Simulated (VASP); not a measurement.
Input of a VASP 6.6.1 run:

Contents of INCAR:

```
PREC     = Accurate       # precision mode
ENCUT    = 600            # plane-wave cutoff, eV
EDIFF    = 1E-6           # SCF threshold, eV
ISMEAR   = 0              # smearing method
SIGMA    = 0.1            # smearing width, eV
LREAL    = False          # projectors in reciprocal space
LASPH    = True           # aspherical terms in the spheres
NELM     = 200            # most SCF steps
ALGO     = Normal         # electronic algorithm
ISIF     = 2              # what is computed and relaxed
LWAVE    = False          # write WAVECAR
LCHARG   = True           # write CHGCAR
GGA      = PE             # functional
LVHAR    = True         
NBANDS   = 69             # bands
GGA_COMPAT= False        
LMAXMIX  = 6              # l up to which the mixer works
KPAR     = 4
```

KPOINTS

```
Automatic mesh
0
Gamma
  10 4 4
```

File POSCAR:

```
TmGa3Hg3As2N4
1.0
    3.3629350501      0.0034637914      0.0297657967
   -0.0355090795      8.2407281980      0.0576358267
   -0.3959297868     -2.7549983427      9.5863206190
Tm Ga Hg As N
1 3 3 2 4
Direct
    0.2956928369      0.8245882003      0.6887104328
    0.2826464822      0.2108833718      0.5577952307
    0.7733826166      0.8554137107      0.4503289595
    0.7778876411      0.4578203924      0.4945388217
    0.6109791204      0.7530600149      0.1913542683
    0.2778673461      0.2545486033      0.1902114572
    0.8091960189      0.4053770595      0.8659852031
    0.2966924087      0.1545404174      0.9294049116
    0.3238720022      0.6884240289      0.9374037409
    0.7901880760      0.3180216395      0.6283749310
    0.7846157088      0.6966353673      0.5745713901
    0.2782107556      0.9729723113      0.5295280393
    0.2691299864      0.3512828025      0.4060665839
```

Potentials or basis: VASP PAW PBE potentials, release 64 (Tm_3, Ga_d, Hg, As, N), 4f in core.

The run is started by

```bash
$ cat potpaw_PBE.64/Tm_3/POTCAR potpaw_PBE.64/Ga_d/POTCAR potpaw_PBE.64/Hg/POTCAR potpaw_PBE.64/As/POTCAR potpaw_PBE.64/N/POTCAR > POTCAR
$ mpirun -np 4 vasp_std > vasp.out
```

(1) What does it give for the pressure?

(2) What does it give for the largest force?

Answers

(1) 0.5 GPa.

(2) 0.236 eV/Å.

Caveat: the cell differs from its parent crystal (atoms taken out); the run has no spin polarisation.

Timing: the PBE single point behind this (13 atoms in its input) took 7.7 min (wall time) on 4 MPI ranks of Intel Xeon 6975P-C (Granite Rapids). The host was shared, so the time is rough.
